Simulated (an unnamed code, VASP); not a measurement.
## H2O in VASP and in the unnamed code

```
CELL_PARAMETERS angstrom
11.00000 0.00000 0.00000
0.00000 11.00000 0.00000
0.00000 0.00000 11.00000
ATOMIC_POSITIONS crystal
O 0.50000 0.50000 0.49990
H 0.56988 0.50000 0.55369
H 0.43012 0.50000 0.55369
```

Alike in both runs: functional LDA; k mesh 1 × 1 × 1; no spin polarisation.

The unnamed code relaxed the structure, and its values are those at the end. VASP's run is a single point on that final structure, the one shown.

```csv
,VASP,unnamed code
version,VASP 6.6.1,unnamed code
potentials or method,"VASP PAW LDA potentials, release 64 (O, H)","scalar-relativistic, plane waves, PAW"
plane-wave cutoff (eV),520,420
occupations,"gaussian, width 0.01 eV",fixed
valence electrons in the cell,8,8
```

The unnamed code gave:

* gap on the k mesh at the Fermi level (eV): 6.36
* rms of the force components (eV/Å): 0.001

Question: Estimate VASP's values.

Answer: gap on the k mesh at the Fermi level (eV): 6.34; rms of the force components (eV/Å): 0.114.

LDA's correlation is that of Perdew and Zunger in VASP and of Perdew and Wang (1992) in the unnamed code.

Run times:

|  | VASP | unnamed code |
| --- | --- | --- |
| wall time | not given | 2.1 s |
| run on | 1 core | 3 threads |
| processor | Intel Xeon (Emerald Rapids) | Intel Xeon 6975P-C (Granite Rapids) |
| launch command | `mpirun -np 1 vasp_gam > vasp.out` | `dft run input.yaml --threads 3 --pin off --max-ram 8192MiB --backend cpu --events-out ev --progress --plain --runs-dir out` |

Each run was timed once on a host shared with other jobs, which can slow it. The unnamed code's time covers its whole relaxation, of 4 steps. The unnamed code was a development build. These times show the scale of the cost.
